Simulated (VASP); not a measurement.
Write the native input for VASP 6.6.1 that does the following.

```
Task                   : single point
Functional             : PBE
Potentials or basis    : VASP PAW PBE potentials, release 64 (Pb_d, O)
Cutoff                 : 520 eV
k mesh                 : 12 × 12 × 12
Occupations            : fermi-dirac, width 0.05 eV
Spin                   : no spin polarisation
Dipole correction      : no
Further INCAR settings : ALGO = Normal; EDIFF = 1e-06; NBANDS = 17
```

The structure of PbO (rocksalt type) lies in POSCAR:

```
PbO
1.0
    0.0000000000      2.5790187441      2.5790187441
    2.5790187441      0.0000000000      2.5790187441
    2.5790187441      2.5790187441      0.0000000000
Pb O
1 1
Direct
    0.0000000000      0.0000000000      0.0000000000
    0.5000000000      0.5000000000      0.5000000000
```

This cell differs from its parent crystal: volume scaled by 0.9405.

The input as run:

INCAR

```
ALGO = Normal
EDIFF = 1E-6
ENCUT = 520
GGA = PE
ISIF = 2
ISMEAR = -1
LASPH = T
LCHARG = F
LREAL = F
LWAVE = F
NBANDS = 17
NELM = 60
PREC = Accurate
SIGMA = 0.05
```

KPOINTS

```
k-points
0
Gamma
  12 12 12
```

Potentials or basis: VASP PAW PBE potentials, release 64 (Pb_d, O).

Command:

```sh
$ cat potpaw_PBE.64/Pb_d/POTCAR potpaw_PBE.64/O/POTCAR > POTCAR
$ mpirun -np 1 vasp_std > vasp.out
```

It gave:

```json
{
 "Pressure": "6.0 GPa",
 "Band gap on the k mesh": "0.52 eV, indirect (least direct gap 0.56 eV)"
}
```

Caveat: spin-orbit coupling is left out, which moves the levels of the heavy elements.

Run time: 17 s on 1 thread of Intel(R) Xeon(R) 6975P-C (Granite Rapids) (shared host), peak memory 0.18 GiB.
